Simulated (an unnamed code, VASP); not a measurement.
# Zn: VASP beside the unnamed code

```xyz
1
Lattice="2.5421 0.0000 0.0000 0.0000 2.5421 0.0000 0.0000 0.0000 2.5421" Properties=species:S:1:pos:R:3 pbc="T T T"
Zn    0.0000    0.0000    0.0000
```

Alike in both runs: task relaxation of cell and atoms; functional BLYP; k mesh 12 × 12 × 12; occupations fermi-dirac, width 0.1 eV; no spin polarisation.

|  | VASP | unnamed code |
| --- | --- | --- |
| version | VASP 6.6.1 | unnamed code |
| potentials or method | VASP PAW PBE potentials, release 64 (Zn), cutoff 600 eV | plane waves (420 eV) with PAW, scalar-relativistic |
| valence electrons in the cell | 12 | 12 |

```tsv
	VASP	unnamed code	unnamed code less VASP
relaxed volume (Å³/atom)	20.43	20.29	-0.138
relaxed cell length with the largest relative difference (Å)	2.734	2.728	-0.0062
```

VASP's potentials were made for PBE, not for BLYP.

Noted on VASP's run: the volume moved by over 15 %.

Cost of the runs:

|  | VASP | unnamed code |
| --- | --- | --- |
| wall time | not given | 2.4 s |
| run on | 1 core | 2 threads |
| processor | Intel Xeon Platinum 8488C (Sapphire Rapids) | Intel Xeon 6975P-C (Granite Rapids) |
| launch command | `mpirun -np 1 vasp_std > vasp.out` | not recorded |

Each time is that of a single run on a host shared with other jobs, which can slow it. The unnamed code's time covers its whole relaxation, of 8 steps. The unnamed code was a development build. These times show the scale of the cost.
